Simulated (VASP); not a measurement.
## C: single point with PBE

The system is C.

```
C
1.0
     2.46658    0.00000    0.00000
     0.00000    4.27208    0.00000
     0.00000    0.00000    8.52754
C
8
Direct
  0.50000 0.66667 0.50000
  0.00000 0.83333 0.50000
  0.50000 0.16667 0.00000
  0.00000 0.33333 0.00000
  0.00000 0.66667 0.00000
  0.50000 0.83333 0.00000
  0.00000 0.16667 0.50000
  0.50000 0.33333 0.50000
```

- Program: VASP 6.6.1
- Task: single point
- Functional: PBE
- Potentials or basis: VASP PAW PBE potentials, release 64 (C)
- Cutoff: 520 eV
- k mesh: 14 × 8 × 4
- Occupations: gaussian, width 0.1 eV
- Spin: no spin polarisation
- Dipole correction: no
- Further INCAR settings: ALGO = Normal; EDIFF = 1e-07; NBANDS = 26

```json
{
 "Pressure": "0.4 GPa",
 "Largest force": "0.028 eV/Å"
}
```

Forces on the atoms (eV/Å):
```
C    0.000 -0.028  0.000
C    0.000  0.028  0.000
C    0.000 -0.028  0.000
C    0.000  0.028  0.000
C    0.000 -0.028  0.000
C    0.000  0.028  0.000
C    0.000 -0.028  0.000
C    0.000  0.028  0.000
```

Stress tensor (GPa, compression positive):
```
0.75 0.00 0.00
0.00 0.31 0.00
0.00 0.00 0.00
```

It took 110 s on 1 thread of AMD EPYC 9R45 96-Core Processor (Zen 5) (shared host), peak memory 0.28 GiB.

Caveat: this functional lacks dispersion, which binds layers or chains, so the pressure and a relaxed spacing across them are unreliable.
